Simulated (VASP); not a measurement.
Set up this calculation in VASP 6.6.1, as the native input.

```
Task                   : single point
Functional             : PBEsol
Potentials or basis    : VASP PAW PBE potentials, release 64 (Ga_d, N)
Cutoff                 : 520 eV
k mesh                 : 12 × 12 × 1
Occupations            : gaussian, width 0.04 eV
Spin                   : no spin polarisation
Dipole correction      : yes
Further INCAR settings : ALGO = Normal; EDIFF = 1e-06; NBANDS = 16; NELMDL = -8
```

The structure of GaN lies in POSCAR:

```
GaN
1.0
    3.2262872128      0.0000000000      0.0000000000
   -1.6131436064      2.7940466862      0.0000000000
    0.0000000000      0.0000000000     21.9600000000
Ga N
1 1
Direct
    0.3333333333      0.6666666667      0.6503674555
    0.0000000000      0.0000000000      0.6511252542
```

The input as run:

INCAR

```
SYSTEM = GaN
PREC = Accurate
ENCUT = 520
EDIFF = 1E-6
ISMEAR = 0
SIGMA = 0.04
LREAL = .False.
LASPH = .True.
NELM = 120
ALGO = Normal
ISIF = 2
LWAVE = .False.
LCHARG = .False.
LDIPOL = .True.
IDIPOL = 3
DIPOL = 0.5 0.5 0.651
GGA = PS
NBANDS = 16
GGA_COMPAT = .False.
NELMDL = -8
```

KPOINTS

```
regular mesh
0
Gamma
  12 12 1
  0 0 0
```

Potentials or basis: VASP PAW PBE potentials, release 64 (Ga_d, N).

The run is started by

```sh
$ cat potpaw_PBE.64/Ga_d/POTCAR potpaw_PBE.64/N/POTCAR > POTCAR
$ mpirun -np 1 vasp_std > vasp.out
```

It gave:

| Item | Value |
| --- | --- |
| Largest force | 0.067 eV/Å |
| Band gap on the k mesh | 2.09 eV (least direct gap 2.44 eV) |

Caveat: the PAW data sets were made with another functional, which shifts forces and pressure a little.

Wall time 92 s on 1 thread of Intel Xeon 8481C (shared host), peak memory 0.32 GiB.
